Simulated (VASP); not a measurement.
Set up this calculation in VASP 6.6.1, as the native input.

```yaml
Task: single point
Functional: PBEsol
Dispersion: D3(BJ)
Potentials_or_basis: VASP PAW PBE potentials, release 64 (Co, Ti_sv)
Cutoff: 520 eV
k_mesh: 9 × 9 × 9
Occupations: fermi-dirac, width 0.05 eV
Spin: collinear spin, ferromagnetic start
Starting_moments: "[2.0, 1.0] μB"
Dipole_correction: no
Further_INCAR_settings: ALGO = Normal; EDIFF = 1e-06; NBANDS = 22
```

The structure of TiCo lies in POSCAR:

```
TiCo
1.0
    2.9019290846      0.0000000000      0.0000000000
    0.0000000000      2.9019290846      0.0000000000
    0.0000000000      0.0000000000      2.9019290846
Co Ti
1 1
Direct
    0.5000000000      0.5000000000      0.5000000000
    0.0000000000      0.0000000000      0.0000000000
```

These files were run (other wordings do the same):

INCAR

```
ALGO = Normal
EDIFF = 1E-6
ENCUT = 520
GGA = PS
ISIF = 2
ISMEAR = -1
ISPIN = 2
IVDW = 12
LASPH = True
LCHARG = False
LMAXMIX = 4
LORBIT = 11
LREAL = False
LWAVE = False
MAGMOM = 2 1
NBANDS = 22
NELM = 150
PREC = Accurate
SIGMA = 0.05
```

KPOINTS

```
k-points
0
Gamma
  9 9 9
```

Potentials or basis: VASP PAW PBE potentials, release 64 (Co, Ti_sv).

Launch:

```sh
$ cat potpaw_PBE.64/Co/POTCAR potpaw_PBE.64/Ti_sv/POTCAR > POTCAR
$ mpirun -np 1 vasp_std > vasp.out
```

It gave:

```json
{"Pressure": "-0.8 GPa", "Net moment": "0.52 μB per cell", "Site moments": "Co +0.55; Ti -0.01 μB", "Valence electrons inside the program's atomic spheres": "Co 8.45; Ti 10.42", "Dispersion energy per atom": "-0.564 eV"}
```

Caveat: the PAW data sets were made with another functional, which shifts forces and pressure a little.

Run time: 20 s on 1 thread of Intel(R) Xeon(R) Platinum 8488C (Sapphire Rapids), with other jobs on the host, peak memory 0.17 GiB.
